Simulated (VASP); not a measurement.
# SbAs in VASP: notebook, part 2 of 2

VASP 6.6.1.

## 4. Single point, PBE+D3(BJ)

This run uses another cell than the first one.

File INCAR:

```
PREC = Accurate
ENCUT = 400
EDIFF = 1E-6
ISMEAR = 0
SIGMA = 0.02
LREAL = False
LASPH = True
NELM = 120
ALGO = Normal
ISIF = 2
LWAVE = False
LCHARG = True
LDIPOL = True
IDIPOL = 3
DIPOL = 0.5 0.5 0.500
GGA = PE
IVDW = 12
LELF = True
LVHAR = True
LVACPOTAV = True
NBANDS = 12
GGA_COMPAT = False
NELMDL = -8
```

File KPOINTS:

```
regular mesh
0
Gamma
  9 9 1
```

File POSCAR:

```
SbAs
1.0
    3.5850000000      0.0000000000      0.0000000000
   -1.7925000000      3.1047010726      0.0000000000
    0.0000000000      0.0000000000     28.0000000000
As Sb
1 1
Direct
    0.3333333333      0.6666666667      0.5058214286
    0.6666666667      0.3333333333      0.4941785714
```

Potentials or basis: VASP PAW PBE potentials, release 64 (As, Sb).

Launch:

```bash
cat potpaw_PBE.64/As/POTCAR potpaw_PBE.64/Sb/POTCAR > POTCAR
mpirun -np 1 vasp_std > vasp.out
```

OUTCAR:

```text
PREC = Accurate
   ENCUT = 400
   EDIFF = 1E-6
   ISMEAR = 0
   LREAL = False
   LASPH = True
   NELM = 120
   ISIF = 2
   GGA = PE
   IVDW = 12
   NELMDL = -8
 IVDW          = 12

 ion  position               nearest neighbor table
   1  0.333  0.667  0.506-   2 2.10   2 2.10   2 2.10
   2  0.667  0.333  0.494-   1 2.10   1 2.10   1 2.10

  LATTYP: Found a hexagonal cell.
 ALAT       =     3.5850000000
 C/A-ratio  =     7.8103207810

  Lattice vectors:

 A1 = (   3.5850000000,   0.0000000000,   0.0000000000)
 A2 = (  -1.7925000000,   3.1047010726,   0.0000000000)
 A3 = (   0.0000000000,   0.0000000000,  28.0000000000)

Analysis of symmetry for initial positions (statically):
=====================================================================
 Subroutine PRICEL returns:
 Original cell was already a primitive cell.

 Routine SETGRP: Setting up the symmetry group for a
 hexagonal supercell.

 Subroutine GETGRP returns: Found  6 space group operations
 (whereof  6 operations were pure point group operations)
 out of a pool of 24 trial point group operations.

The static configuration has the point symmetry C_3v.

Analysis of symmetry for dynamics (positions and initial velocities):
=====================================================================
 Subroutine PRICEL returns:
 Original cell was already a primitive cell.

 Routine SETGRP: Setting up the symmetry group for a
 hexagonal supercell.

 Subroutine GETGRP returns: Found  6 space group operations
 (whereof  6 operations were pure point group operations)
 out of a pool of 24 trial point group operations.

The dynamic configuration has the point symmetry C_3v.

 Subroutine INISYM returns: Found  6 space group operations
 (whereof  6 operations are pure point group operations),
 and found     1 'primitive' translations

----------------------------------------------------------------------------------------

                                     Primitive cell

  volume of cell :     311.6499

  direct lattice vectors                    reciprocal lattice vectors
     3.585000000  0.000000000  0.000000000     0.278940028  0.161046100  0.000000000
    -1.792500000  3.104701073  0.000000000     0.000000000  0.322092200  0.000000000
     0.000000000  0.000000000 28.000000000     0.000000000  0.000000000  0.035714286

  length of vectors
     3.585000000  3.585000000 28.000000000     0.322092200  0.322092200  0.035714286

  position of ions in fractional coordinates (direct lattice)
     0.333333333  0.666666667  0.505821429
     0.666666667  0.333333333  0.494178571

  ion indices of the primitive-cell ions
   primitive index   ion index
                 1           1
                 2           2

----------------------------------------------------------------------------------------

 KPOINTS: regular mesh

Automatic generation of k-mesh.
 Grid dimensions read from file:
 generate k-points for:    9    9    1

 Generating k-lattice:

  Cartesian coordinates                     Fractional coordinates (reciprocal lattice)
     0.030993336  0.017894011  0.000000000     0.111111111  0.000000000  0.000000000
     0.000000000  0.035788022  0.000000000     0.000000000  0.111111111  0.000000000
     0.000000000  0.000000000  0.035714286     0.000000000  0.000000000  1.000000000

  Length of vectors
     0.035788022  0.035788022  0.035714286
[... 30 lines left out ...]
   NGXF,Y,Z  is equivalent  to a cutoff of  22.26, 22.26, 22.80 a.u.
 SYSTEM =  unknown system
   PREC   = accura    normal or accurate (medium, high low for compatibility)
   ISTART =      0    job   : 0-new  1-cont  2-samecut
   ICHARG =      2    charge: 1-file 2-atom 10-const
   ISPIN  =      1    spin polarized calculation?
   LNONCOLLINEAR =      F non collinear calculations
   LSORBIT =      F    spin-orbit coupling
   LASPH  =      T    aspherical Exc in radial PAW
   ENCUT  =  400.0 eV  29.40 Ry    5.42 a.u.   5.85  5.85 45.66*2*pi/ulx,y,z
   NELM   =    120;   NELMIN=  2; NELMDL= -8     # of ELM steps
   EDIFF  = 0.1E-05   stopping-criterion for ELM
   LREAL  =      F    real-space projection
   EDIFFG = 0.1E-04   stopping-criterion for IOM
   NSW    =      0    number of steps for IOM
   IBRION =     -1    ionic relax: 0-MD 1-quasi-New 2-CG
   NFREE  =      0    steps in history (QN), initial steepest desc. (CG)
   ISIF   =      2    stress and relaxation
   ISYM   =      2    0-nonsym 1-usesym 2-fastsym
   POTIM  = 0.5000    time-step for ionic-motion
   TEBEG  =    0.0;   TEEND  =   0.0 temperature during run
   PSTRESS=    0.0 pullay stress
   NELECT =      10.0000    total number of electrons
   NUPDOWN=      -1.0000    fix difference up-down
   EMIN   =  10.00;   EMAX   =-10.00  energy-range for DOS
   EFERMI =   0.00;   METHOD = LEGACY
   ISMEAR =     0;   SIGMA  =   0.02  broadening in eV -4-tet -1-fermi 0-gaus
   EFERMI_NEDOS =   21; number of points for ismear=-14 and -15
   IALGO  =     38    algorithm
   IMIX   =      4    mixing-type and parameters
     AMIX     =   0.40;   BMIX     =  1.00
     AMIX_MAG =   1.60;   BMIX_MAG =  1.00
  volume/ion in A,a.u.               =     155.82      1051.56
  Fermi-wavevector in a.u.,A,eV,Ry     =   0.520219  0.983071  3.682109  0.270627
  Thomas-Fermi vector in A             =   1.537966
   LORBIT       =      0    0 simple, 1 ext, 2 COOP (PROOUT), +10 PAW based schemes
   GGA     = PE    functional components
   LHFCALC =     F    Hartree Fock is set to
   AEXX    =    0.0000 exact exchange contribution
   IVDW    =    12    specifies the selected vdW correction
   LEPSILON=     F    determine dielectric tensor
   LRPA    =     F    only Hartree local field effects (RPA)
 non-spin polarized calculation
 Gauss-broadening in eV      SIGMA  =   0.02
  energy-cutoff  :      400.00
  volume of cell :      311.65
 maximum number of plane-waves:      5706
 NGX is ok and might be reduce to    24
   NGX = 11   NGY = 11   NGZ = 91

 number of electron      10.0000000 magnetization

 dipolmoment           0.000000      0.000000      0.000695 electrons x Angstroem

 number of electron       9.9999998 magnetization

 dipolmoment           0.000000      0.000000     -0.004008 electrons x Angstroem

 Free energy of the ion-electron system (eV)
  ---------------------------------------------------
  ext. energy  EPLUGINS =         0.00000000
  ---------------------------------------------------
  free energy    TOTEN  =         0.17880344 eV

  energy without entropy =        0.18044030  energy(sigma->0) =        0.17962187

 E-fermi :  -1.5289     XC(G=0):  -1.8126

 val. band max:       -1.5371410894   @ k =   0.3333   0.0000   0.0000
 cond. band min:      -1.5135978790   @ k =   0.3333   0.1111   0.0000
 fundamental gap:      0.0235432105
 Fermi energy:        -1.5288856179

 k-point     1 :       0.0000    0.0000    0.0000
  band No.  band energies     occupation
      1     -19.7343      2.00000
      2      -8.6376      2.00000
      3      -5.9892      2.00000
      4      -5.9892      2.00000
      5      -2.3185      2.00000
      6      -0.3891      0.00000
      7      -0.1712      0.00000
      8      -0.1712      0.00000
      9       1.2042      0.00000
     10       1.7165      0.00000
     11       2.0761      0.00000
     12       2.1658      0.00000
[... 151 lines left out ...]
 k-point    12 :       0.3333    0.3333    0.0000
  band No.  band energies     occupation
      1     -16.0416      2.00000
      2     -14.5561      2.00000
      3     -11.0939      2.00000
      4      -4.8159      2.00000
      5      -3.8797      2.00000
      6       0.9478      0.00000
      7       2.4510      0.00000
      8       3.7856      0.00000
      9       4.2304      0.00000
     10       4.5531      0.00000
     11       5.0207      0.00000
     12       5.6513      0.00000

------------------------ aborting loop because EDIFF is reached ----------------------------------------

 Edisp (eV)   -0.53886

 E8    (eV) :    -0.2571

  FORCE on cell =-STRESS in cart. coord.  units (eV):
  Direction    XX          YY          ZZ          XY          YZ          ZX
  --------------------------------------------------------------------------------------
  -------------------------------------------------------------------------------------
  Total      37.71565    37.71565     1.91334     0.00000     0.00000     0.00000
  in kB     193.89436   193.89436     9.83641     0.00000     0.00000     0.00000
  external pressure =      132.54 kB  Pullay stress =        0.00 kB

 VOLUME and BASIS-vectors are now :
 -----------------------------------------------------------------------------
  energy-cutoff  :      400.00
  volume of cell :      311.65
      direct lattice vectors                 reciprocal lattice vectors
     3.585000000  0.000000000  0.000000000     0.278940028  0.161046100  0.000000000
    -1.792500000  3.104701073  0.000000000     0.000000000  0.322092200  0.000000000
     0.000000000  0.000000000 28.000000000     0.000000000  0.000000000  0.035714286

 POSITION                                       TOTAL-FORCE (eV/Angst)
 -----------------------------------------------------------------------------------
     -0.00000      2.06980     14.16300         0.000000     -0.000000      5.896945
      1.79250      1.03490     13.83700        -0.000000      0.000000     -5.896945
 -----------------------------------------------------------------------------------
    total drift:                                0.000000      0.000000     -0.000188

  FREE ENERGIE OF THE ION-ELECTRON SYSTEM (eV)
  ---------------------------------------------------
  free  energy   TOTEN  =        -0.3600591509 eV

  energy  without entropy=       -0.3584222918  energy(sigma->0) =       -0.35924072

 vacuum level on the upper side and lower side of the slab         1.701         1.766
```

OSZICAR:

```text
N       E                     dE             d eps       ncg     rms          rms(c)
DAV:   1     0.756703674661E+02    0.75670E+02   -0.24905E+03   288   0.429E+02
DAV:   2     0.669690926342E+01   -0.68973E+02   -0.61194E+02   452   0.922E+01
DAV:   3    -0.628404448486E-01   -0.67597E+01   -0.67136E+01   400   0.371E+01
[... 17 lines left out ...]
DAV:  21     0.178820694991E+00   -0.23869E-04   -0.23489E-06   356   0.340E-03    0.672E-04
DAV:  22     0.178813153692E+00   -0.75413E-05   -0.42510E-07   380   0.125E-03    0.393E-04
DAV:  23     0.178805884572E+00   -0.72691E-05   -0.41139E-07   328   0.122E-03    0.543E-04
DAV:  24     0.178804214241E+00   -0.16703E-05   -0.56949E-08   396   0.465E-04    0.776E-05
DAV:  25     0.178803440835E+00   -0.77341E-06   -0.17178E-08   356   0.248E-04
   1 F= -.36005915E+00 E0= -.35924072E+00  d E =-.163686E-02
```

stdout:

```text
POSCAR found type information on POSCAR AsSb
 POSCAR found :  2 types and       2 ions
 scaLAPACK will be used
 LDA part: xc-table for (Slater+PW92), standard interpolation
 POSCAR, INCAR and KPOINTS ok, starting setup
 FFT: planning ... GRIDC
 FFT: planning ... GRID_SOFT
 FFT: planning ... GRID
 WAVECAR not read
 entering main loop
 -----------------------------------------------------------------------------
|                                                                             |
|           W    W    AA    RRRRR   N    N  II  N    N   GGGG   !!!           |
|           W    W   A  A   R    R  NN   N  II  NN   N  G    G  !!!           |
|           W    W  A    A  R    R  N N  N  II  N N  N  G       !!!           |
|           W WW W  AAAAAA  RRRRR   N  N N  II  N  N N  G  GGG   !            |
|           WW  WW  A    A  R   R   N   NN  II  N   NN  G    G                |
|           W    W  A    A  R    R  N    N  II  N    N   GGGG   !!!           |
|                                                                             |
|     Did not find any points to average over, which means that no vacuum     |
|     field-free region was found. Please increase the size of  your cell     |
|     in the dimension of the dipole correction to obtain accurate            |
|     workfunction values.                                                    |
|                                                                             |
 -----------------------------------------------------------------------------
```

Wall time 56 s (1 thread of Intel Xeon 8481C, shared host); peak memory 0.32 GiB.

What came out:

| Property | Result |
| --- | --- |
| Free energy | -0.3601 eV |
| Largest force | 5.897 eV/Å |
| Band gap on the k mesh | zero (bands 5 and 6 overlap by 1.86 eV) |
| Dispersion energy per atom | -0.269 eV |

Forces in eV/Å, atoms in the order of the input:
```
As   0.000  0.000  5.897
Sb   0.000  0.000 -5.897
```

Caveat: spin-orbit coupling is left out, which moves the levels of the heavy elements.

## 5. Overview

```csv
cell,gap on the mesh (eV),largest force (eV/Å)
"a = 3.769, b = 3.769, c = 28.000 Å, angles 90.0, 90.0, 120.0°, 2 atoms, atomic positions A",none,3.80
"a = 3.585, b = 3.585, c = 28.000 Å, angles 90.0, 90.0, 120.0°, 2 atoms, atomic positions B",none,2.32
"a = 3.585, b = 3.585, c = 28.000 Å, angles 90.0, 90.0, 120.0°, 2 atoms, atomic positions A",none,5.90
```

Alike in all rows: task single point; level PBE+D3(BJ); potentials or basis VASP PAW PBE potentials, release 64 (As, Sb); no spin polarisation; k mesh 9 × 9 × 1; cutoff (eV) 400; smearing gaussian 0.02 eV.

Caveats: spin-orbit coupling is left out, which moves the levels of the heavy elements.

Total energies depend on the potentials used, so only differences within one code and one set of settings carry meaning.

The gap in the log of VASP goes by the Fermi energy; the results here count the filled bands.